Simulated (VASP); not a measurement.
Crystal: LuH2.

```xyz
3
Lattice="0.0000 2.5165 2.5165 2.5165 0.0000 2.5165 2.5165 2.5165 0.0000" Properties=species:S:1:pos:R:3 pbc="T T T"
Lu    0.0000    0.0000    0.0000
H     1.2583    1.2583    1.2583
H     3.7748    3.7748    3.7748
```

| Item | Value |
| --- | --- |
| Program | VASP 6.6.1 |
| Task | relaxation of cell and atoms |
| Functional | PBEsol |
| Potentials or basis | VASP PAW PBE potentials, release 64 (Lu, H) |
| Cutoff | 600 eV |
| k mesh | 14 × 14 × 14 |
| Occupations | gaussian, width 0.3 eV |
| Spin | no spin polarisation |

At the start: pressure -3.6 GPa; volume 10.62 Å³/atom.

Problem. Where does the relaxation end?

Solution. Over 3 steps the energy falls by 4.9 meV/atom and the volume is 10.21 Å³/atom (-3.9 %); space group Fm-3m (No. 225, to 0.1 Å) before and after.

Step by step:
```
step  energy change (eV)  largest force (eV/Å)  pressure (GPa)  volume (Å³)
   1              0.0000                0.0000           -3.63        31.87
   2             -0.0144                0.0000           -0.50        30.78
   3             -0.0146                0.0000            0.02        30.62
```

Final structure:
```yaml
crystal:
  lattice:
    - [0.00000, 2.48301, 2.48301]
    - [2.48301, 0.00000, 2.48301]
    - [2.48301, 2.48301, 0.00000]
  atoms:
    - { symbol: Lu, position: [0.00000, 0.00000, 0.00000] }
    - { symbol: H, position: [0.25000, 0.25000, 0.25000] }
    - { symbol: H, position: [0.75000, 0.75000, 0.75000] }
```

Caveat: so wide a smearing shifts energies and pressures; the PAW data sets were made with another functional, which shifts forces and pressure a little; an odd number of electrons without spin polarisation forces a metal; a magnetic or distorted state may lie lower.

Run time: the PBEsol cell relaxation behind this (3 atoms in its input) needed 2.6 min on one MPI rank of Intel Xeon Platinum 8259CL (Skylake/Cascade Lake). Command: `mpirun -np 1 vasp_std > vasp.out`. The host was shared with other jobs.
